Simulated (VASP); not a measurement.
# Te2Pt in VASP: further runs

Te2Pt is run at these levels: PBE+D3(BJ); tasks: single point.

Everything below comes from runs of VASP 6.6.1. Logs are shortened: lines on timing, memory, paths and dates and some standing lists are left out, and cuts for length are marked.

### 1 The cell of the first run

The cell holds a slab with vacuum, 3 atoms: a = 4.212 Å, b = 4.212 Å, c = 32.000 Å, α = 90.00°, β = 90.00°, γ = 120.00°.

### 2 Single point, PBE+D3(BJ)

The input, INCAR:

```
PREC = Accurate
ENCUT = 400
EDIFF = 1E-6
ISMEAR = 0
SIGMA = 0.02
LREAL = F
LASPH = T
NELM = 120
ALGO = Normal
ISIF = 2
LWAVE = F
LCHARG = F
LDIPOL = T
IDIPOL = 3
DIPOL = 0.5 0.5 0.500
GGA = PE
IVDW = 12
NBANDS = 18
GGA_COMPAT = F
NELMDL = -8
```

The input, KPOINTS:

```
regular mesh
0
Gamma
  9 9 1
```

The input, POSCAR:

```
Te2Pt
1.0
    4.2120000000      0.0000000000      0.0000000000
   -2.1060000000      3.6476990007      0.0000000000
    0.0000000000      0.0000000000     32.0000000000
Pt Te
1 2
Direct
    0.0000000000      0.0000000000      0.5000000000
    0.3333333333      0.6666666667      0.5417187500
    0.6666666667      0.3333333333      0.4582812500
```

Potentials or basis: VASP PAW PBE potentials, release 64 (Pt, Te).

The run is started by

```sh
$ cat potpaw_PBE.64/Pt/POTCAR potpaw_PBE.64/Te/POTCAR > POTCAR
$ mpirun -np 1 vasp_std > vasp.out
```

OUTCAR:

```text
PREC = Accurate
   ENCUT = 400
   EDIFF = 1E-6
   ISMEAR = 0
   LREAL = F
   LASPH = T
   NELM = 120
   ISIF = 2
   GGA = PE
   IVDW = 12
   NELMDL = -8
 IVDW          = 12

 ion  position               nearest neighbor table
   1  0.000  0.000  0.500-   2 2.77   3 2.77   2 2.77   3 2.77   3 2.77   2 2.77
   2  0.333  0.667  0.542-   1 2.77   1 2.77   1 2.77   3 3.61   3 3.61   3 3.61
   3  0.667  0.333  0.458-   1 2.77   1 2.77   1 2.77   2 3.61   2 3.61   2 3.61

  LATTYP: Found a hexagonal cell.
 ALAT       =     4.2120000000
 C/A-ratio  =     7.5973409307

  Lattice vectors:

 A1 = (   4.2120000000,   0.0000000000,   0.0000000000)
 A2 = (  -2.1060000000,   3.6476990007,   0.0000000000)
 A3 = (   0.0000000000,   0.0000000000,  32.0000000000)

Analysis of symmetry for initial positions (statically):
=====================================================================
 Subroutine PRICEL returns:
 Original cell was already a primitive cell.

 Routine SETGRP: Setting up the symmetry group for a
 hexagonal supercell.

 Subroutine GETGRP returns: Found 12 space group operations
 (whereof 12 operations were pure point group operations)
 out of a pool of 24 trial point group operations.

The static configuration has the point symmetry D_3d.

Analysis of symmetry for dynamics (positions and initial velocities):
=====================================================================
 Subroutine PRICEL returns:
 Original cell was already a primitive cell.

 Routine SETGRP: Setting up the symmetry group for a
 hexagonal supercell.

 Subroutine GETGRP returns: Found 12 space group operations
 (whereof 12 operations were pure point group operations)
 out of a pool of 24 trial point group operations.

The dynamic configuration has the point symmetry D_3d.

 Subroutine INISYM returns: Found 12 space group operations
 (whereof 12 operations are pure point group operations),
 and found     1 'primitive' translations

----------------------------------------------------------------------------------------

                                     Primitive cell

  volume of cell :     491.6515

  direct lattice vectors                    reciprocal lattice vectors
     4.212000000  0.000000000  0.000000000     0.237416904  0.137072713  0.000000000
    -2.106000000  3.647699001  0.000000000     0.000000000  0.274145427  0.000000000
     0.000000000  0.000000000 32.000000000     0.000000000  0.000000000  0.031250000

  length of vectors
     4.212000000  4.212000000 32.000000000     0.274145427  0.274145427  0.031250000

  position of ions in fractional coordinates (direct lattice)
     0.000000000  0.000000000  0.500000000
     0.333333333  0.666666667  0.541718750
     0.666666667  0.333333333  0.458281250

  ion indices of the primitive-cell ions
   primitive index   ion index
                 1           1
                 2           2
                 3           3

----------------------------------------------------------------------------------------

 KPOINTS: regular mesh

Automatic generation of k-mesh.
 Grid dimensions read from file:
 generate k-points for:    9    9    1

 Generating k-lattice:

  Cartesian coordinates                     Fractional coordinates (reciprocal lattice)
     0.026379656  0.015230301  0.000000000     0.111111111 -0.000000000  0.000000000
     0.000000000  0.030460603  0.000000000     0.000000000  0.111111111  0.000000000
     0.000000000  0.000000000  0.031250000     0.000000000  0.000000000  1.000000000

  Length of vectors
     0.030460603  0.030460603  0.031250000

  Shift w.r.t. Gamma in fractional coordinates (k-lattice)
     0.000000000  0.000000000  0.000000000

 Subroutine IBZKPT returns following result:
 ===========================================

 Found     12 irreducible k-points:

 Following reciprocal coordinates:
            Coordinates               Weight
  0.000000  0.000000  0.000000      1.000000
  0.111111  0.000000  0.000000      6.000000
  0.222222  0.000000  0.000000      6.000000
  0.333333  0.000000  0.000000      6.000000
  0.444444  0.000000  0.000000      6.000000
  0.111111  0.111111  0.000000      6.000000
  0.222222  0.111111  0.000000     12.000000
  0.333333  0.111111  0.000000     12.000000
  0.444444  0.111111  0.000000      6.000000
  0.222222  0.222222  0.000000      6.000000
  0.333333  0.222222  0.000000     12.000000
  0.333333  0.333333  0.000000      2.000000
   k-points           NKPTS =     12   k-points in BZ     NKDIM =     12   number of bands    NBANDS=     18
   number of dos      NEDOS =    301   number of ions     NIONS =      3
   total plane-waves  NPLWV = 164640
   dimension x,y,z NGX =    28 NGY =   28 NGZ =  210
   dimension x,y,z NGXF=    56 NGYF=   56 NGZF=  420
   ions per type =               1   2
   NGX,Y,Z   is equivalent  to a cutoff of  11.05, 11.05, 10.91 a.u.
   NGXF,Y,Z  is equivalent  to a cutoff of  22.10, 22.10, 21.82 a.u.
 SYSTEM =  unknown system
   PREC   = accura    normal or accurate (medium, high low for compatibility)
   ISTART =      0    job   : 0-new  1-cont  2-samecut
   ICHARG =      2    charge: 1-file 2-atom 10-const
   ISPIN  =      1    spin polarized calculation?
   LNONCOLLINEAR =      F non collinear calculations
   LSORBIT =      F    spin-orbit coupling
   LASPH  =      T    aspherical Exc in radial PAW
   ENCUT  =  400.0 eV  29.40 Ry    5.42 a.u.   6.87  6.87 52.18*2*pi/ulx,y,z
   NELM   =    120;   NELMIN=  2; NELMDL= -8     # of ELM steps
   EDIFF  = 0.1E-05   stopping-criterion for ELM
   LREAL  =      F    real-space projection
   EDIFFG = 0.1E-04   stopping-criterion for IOM
   NSW    =      0    number of steps for IOM
   IBRION =     -1    ionic relax: 0-MD 1-quasi-New 2-CG
   NFREE  =      0    steps in history (QN), initial steepest desc. (CG)
   ISIF   =      2    stress and relaxation
   ISYM   =      2    0-nonsym 1-usesym 2-fastsym
   POTIM  = 0.5000    time-step for ionic-motion
   TEBEG  =    0.0;   TEEND  =   0.0 temperature during run
   PSTRESS=    0.0 pullay stress
   NELECT =      22.0000    total number of electrons
   NUPDOWN=      -1.0000    fix difference up-down
   EMIN   =  10.00;   EMAX   =-10.00  energy-range for DOS
   EFERMI =   0.00;   METHOD = LEGACY
   ISMEAR =     0;   SIGMA  =   0.02  broadening in eV -4-tet -1-fermi 0-gaus
   EFERMI_NEDOS =   21; number of points for ismear=-14 and -15
   IALGO  =     38    algorithm
   IMIX   =      4    mixing-type and parameters
     AMIX     =   0.40;   BMIX     =  1.00
     AMIX_MAG =   1.60;   BMIX_MAG =  1.00
  volume/ion in A,a.u.               =     163.88      1105.94
  Fermi-wavevector in a.u.,A,eV,Ry     =   0.581206  1.098320  4.596051  0.337800
  Thomas-Fermi vector in A             =   1.625619
   LORBIT       =      0    0 simple, 1 ext, 2 COOP (PROOUT), +10 PAW based schemes
   GGA     = PE    functional components
   LHFCALC =     F    Hartree Fock is set to
   AEXX    =    0.0000 exact exchange contribution
   IVDW    =    12    specifies the selected vdW correction
   LEPSILON=     F    determine dielectric tensor
   LRPA    =     F    only Hartree local field effects (RPA)
 non-spin polarized calculation
 Gauss-broadening in eV      SIGMA  =   0.02
  energy-cutoff  :      400.00
  volume of cell :      491.65
 maximum number of plane-waves:      8958
 NGX is ok and might be reduce to    28
   NGX = 13   NGY = 13   NGZ =105

 number of electron      21.9999998 magnetization

 dipolmoment           0.000000      0.000000     -0.000000 electrons x Angstroem

 Free energy of the ion-electron system (eV)
  ---------------------------------------------------
  ext. energy  EPLUGINS =         0.00000000
  ---------------------------------------------------
  free energy    TOTEN  =       -13.31772341 eV

  energy without entropy =      -13.31772341  energy(sigma->0) =      -13.31772341

 E-fermi :  -2.8109     XC(G=0):  -2.0993

 val. band max:       -2.9472636409   @ k =   0.1111   0.1111   0.0000
 cond. band min:      -2.3218534253   @ k =   0.2222   0.0000   0.0000
 fundamental gap:      0.6254102156
 Fermi energy:        -2.8108992086

 k-point     1 :       0.0000    0.0000    0.0000
  band No.  band energies     occupation
      1     -15.2989      2.00000
      2     -13.3974      2.00000
      3      -7.6757      2.00000
      4      -7.6757      2.00000
      5      -7.3971      2.00000
      6      -5.8903      2.00000
[... 10 lines left out ...]
     17       1.8482      0.00000
     18       2.0929      0.00000

 k-point     2 :       0.1111    0.0000    0.0000
  band No.  band energies     occupation
      1     -15.1890      2.00000
      2     -13.4105      2.00000
      3      -7.6748      2.00000
      4      -7.6128      2.00000
      5      -7.3150      2.00000
      6      -5.9977      2.00000
[... 10 lines left out ...]
     17       2.0165      0.00000
     18       2.1597      0.00000

 k-point     3 :       0.2222    0.0000    0.0000
  band No.  band energies     occupation
      1     -14.8798      2.00000
      2     -13.4531      2.00000
      3      -7.6475      2.00000
      4      -7.4487      2.00000
      5      -7.1674      2.00000
      6      -6.3920      2.00000
[... 10 lines left out ...]
     17       2.5104      0.00000
     18       2.7649      0.00000

 k-point     4 :       0.3333    0.0000    0.0000
  band No.  band energies     occupation
      1     -14.4411      2.00000
      2     -13.5371      2.00000
      3      -7.9283      2.00000
      4      -7.2709      2.00000
      5      -7.1689      2.00000
      6      -6.4201      2.00000
[... 123 lines left out ...]
      4      -7.4123      2.00000
      5      -7.1736      2.00000
      6      -6.4033      2.00000
[... 10 lines left out ...]
     17       3.5750      0.00000
     18       3.6411      0.00000

 k-point    11 :       0.3333    0.2222    0.0000
  band No.  band energies     occupation
      1     -13.8861      2.00000
      2     -13.6647      2.00000
      3      -8.2414      2.00000
      4      -7.3460      2.00000
      5      -7.0999      2.00000
      6      -6.3267      2.00000
[... 10 lines left out ...]
     17       3.9618      0.00000
     18       4.1142      0.00000

 k-point    12 :       0.3333    0.3333    0.0000
  band No.  band energies     occupation
      1     -13.7275      2.00000
      2     -13.7275      2.00000
      3      -8.1963      2.00000
      4      -7.3777      2.00000
      5      -7.3777      2.00000
      6      -6.2968      2.00000
[... 10 lines left out ...]
     17       3.9013      0.00000
     18       4.2199      0.00000

------------------------ aborting loop because EDIFF is reached ----------------------------------------

 vacuum level on the upper side and lower side of the slab       (xc-potential included)        -0.107        -0.107

 Edisp (eV)   -0.92746

 E8    (eV) :    -0.4534

  FORCE on cell =-STRESS in cart. coord.  units (eV):
  Direction    XX          YY          ZZ          XY          YZ          ZX
  --------------------------------------------------------------------------------------
  -------------------------------------------------------------------------------------
  Total      -4.95500    -4.95500    -1.15351     0.00000     0.00000     0.00000
  in kB     -16.14719   -16.14719    -3.75901     0.00000     0.00000     0.00000
  external pressure =      -12.02 kB  Pullay stress =        0.00 kB

 VOLUME and BASIS-vectors are now :
 -----------------------------------------------------------------------------
  energy-cutoff  :      400.00
  volume of cell :      491.65
      direct lattice vectors                 reciprocal lattice vectors
     4.212000000  0.000000000  0.000000000     0.237416904  0.137072713  0.000000000
    -2.106000000  3.647699001  0.000000000     0.000000000  0.274145427  0.000000000
     0.000000000  0.000000000 32.000000000     0.000000000  0.000000000  0.031250000

 POSITION                                       TOTAL-FORCE (eV/Angst)
 -----------------------------------------------------------------------------------
      0.00000      0.00000     16.00000         0.000000      0.000000      0.000000
     -0.00000      2.43180     17.33500         0.000000      0.000000     -0.424909
      2.10600      1.21590     14.66500        -0.000000      0.000000      0.424909
 -----------------------------------------------------------------------------------
    total drift:                               -0.000000      0.000000     -0.000000

  FREE ENERGIE OF THE ION-ELECTRON SYSTEM (eV)
  ---------------------------------------------------
  free  energy   TOTEN  =       -14.2451847681 eV

  energy  without entropy=      -14.2451847681  energy(sigma->0) =      -14.24518477

 vacuum level on the upper side and lower side of the slab         1.851         1.851
```

It took 2.6 min on 1 thread of Intel Xeon 8481C, shared host; peak memory 0.42 GiB.

Results:

| Quantity | Value |
| --- | --- |
| Free energy | -14.2452 eV |
| Largest force | 0.425 eV/Å |
| Band gap on the k mesh | 0.63 eV (least direct gap 0.66 eV) |
| Dispersion energy per atom | -0.309 eV |

Forces in eV/Å, atoms in the order of the input:
```
Pt   0.000  0.000  0.000
Te   0.000  0.000 -0.425
Te   0.000  0.000  0.425
```

Caveat: spin-orbit coupling is left out, which moves the levels of the heavy elements.

### 3 Single point, PBE+D3(BJ)

This run uses another cell than the first one.

The input, INCAR:

```
SYSTEM = Te2Pt
  PREC = Accurate
  ENCUT = 400
  EDIFF = 1E-6
  ISMEAR = 0
  SIGMA = 0.02
  LREAL = .False.
  LASPH = .True.
  NELM = 120
  ALGO = Normal
  ISIF = 2
  LWAVE = .False.
  LCHARG = .False.
  LDIPOL = .True.
  IDIPOL = 3
  DIPOL = 0.5 0.5 0.500
  GGA = PE
  IVDW = 12
  NBANDS = 18
  GGA_COMPAT = .False.
  NELMDL = -8
```

The input, KPOINTS:

```
regular mesh
0
Gamma
  9 9 1
  0 0 0
```

The input, POSCAR:

```
Te2Pt
1.0
    3.7350000000      0.0000000000      0.0000000000
   -1.8675000000      3.2346048831      0.0000000000
    0.0000000000      0.0000000000     32.0000000000
Pt Te
1 2
Direct
    0.0000000000      0.0000000000      0.5000000000
    0.3333333333      0.6666666667      0.5451562500
    0.6666666667      0.3333333333      0.4548437500
```

Potentials or basis: VASP PAW PBE potentials, release 64 (Pt, Te).

The run is started by

```sh
$ cat potpaw_PBE.64/Pt/POTCAR potpaw_PBE.64/Te/POTCAR > POTCAR
$ mpirun -np 1 vasp_std > vasp.out
```

OUTCAR:

```text
SYSTEM = Te2Pt
   PREC = Accurate
   ENCUT = 400
   EDIFF = 1E-6
   ISMEAR = 0
   LREAL = .False.
   LASPH = .True.
   NELM = 120
   ISIF = 2
   GGA = PE
   IVDW = 12
   NELMDL = -8
 IVDW          = 12

 ion  position               nearest neighbor table
   1  0.000  0.000  0.500-   2 2.60   3 2.60   2 2.60   3 2.60   3 2.60   2 2.60
   2  0.333  0.667  0.545-   1 2.60   1 2.60   1 2.60   3 3.61   3 3.61   3 3.61
   3  0.667  0.333  0.455-   1 2.60   1 2.60   1 2.60   2 3.61   2 3.61   2 3.61

  LATTYP: Found a hexagonal cell.
 ALAT       =     3.7350000000
 C/A-ratio  =     8.5676037483

[... 442 lines left out ...]
  --------------------------------------------------------------------------------------
  -------------------------------------------------------------------------------------
  Total       7.40456     7.40456     3.70343     0.00000    -0.00000     0.00000
  in kB      30.68656    30.68656    15.34804     0.00000    -0.00000     0.00000
  external pressure =       25.57 kB  Pullay stress =        0.00 kB

 VOLUME and BASIS-vectors are now :
 -----------------------------------------------------------------------------
  energy-cutoff  :      400.00
  volume of cell :      386.60
      direct lattice vectors                 reciprocal lattice vectors
     3.735000000  0.000000000  0.000000000     0.267737617  0.154578385  0.000000000
    -1.867500000  3.234604883  0.000000000     0.000000000  0.309156771  0.000000000
     0.000000000  0.000000000 32.000000000     0.000000000  0.000000000  0.031250000

 POSITION                                       TOTAL-FORCE (eV/Angst)
 -----------------------------------------------------------------------------------
      0.00000      0.00000     16.00000        -0.000000      0.000000      0.000000
     -0.00000      2.15640     17.44500        -0.000000      0.000000      1.289648
      1.86750      1.07820     14.55500         0.000000      0.000000     -1.289648
 -----------------------------------------------------------------------------------
    total drift:                               -0.000000     -0.000000      0.000000

  FREE ENERGIE OF THE ION-ELECTRON SYSTEM (eV)
  ---------------------------------------------------
  free  energy   TOTEN  =       -14.1196054166 eV

  energy  without entropy=      -14.1194866717  energy(sigma->0) =      -14.11954604

 vacuum level on the upper side and lower side of the slab         2.406         2.406
```

stdout:

```text
POSCAR found type information on POSCAR PtTe
 POSCAR found :  2 types and       3 ions
 scaLAPACK will be used
 LDA part: xc-table for (Slater+PW92), standard interpolation
 POSCAR, INCAR and KPOINTS ok, starting setup
 FFT: planning ... GRIDC
 FFT: planning ... GRID_SOFT
 FFT: planning ... GRID
 WAVECAR not read
 entering main loop
```

Wall time 88 s (1 thread of Intel Xeon 8481C, shared host); peak memory 0.36 GiB.

Results:

```yaml
Free_energy: -14.1196 eV
Largest_force: 1.290 eV/Å
Band_gap_on_the_k_mesh: 0.06 eV (least direct gap 1.07 eV)
Dispersion_energy_per_atom: -0.390 eV
```

Forces on the atoms (eV/Å):
```
Pt   0.000  0.000  0.000
Te   0.000  0.000  1.290
Te   0.000  0.000 -1.290
```

Levels at points of the mesh, in eV from the valence-band top:
| k point | band 8 | band 9 | band 10 | band 11 | band 12 | band 13 | band 14 | band 15 |
| --- | --- | --- | --- | --- | --- | --- | --- | --- |
| (0.00, 0.00, 0.00) | -2.89 | -1.68 | 0.00 | 0.00 | 2.54 | 2.54 | 3.35 | 3.59 |

Caveat: spin-orbit coupling is left out, which moves the levels of the heavy elements.

(Part 1 of 2 ends here.)
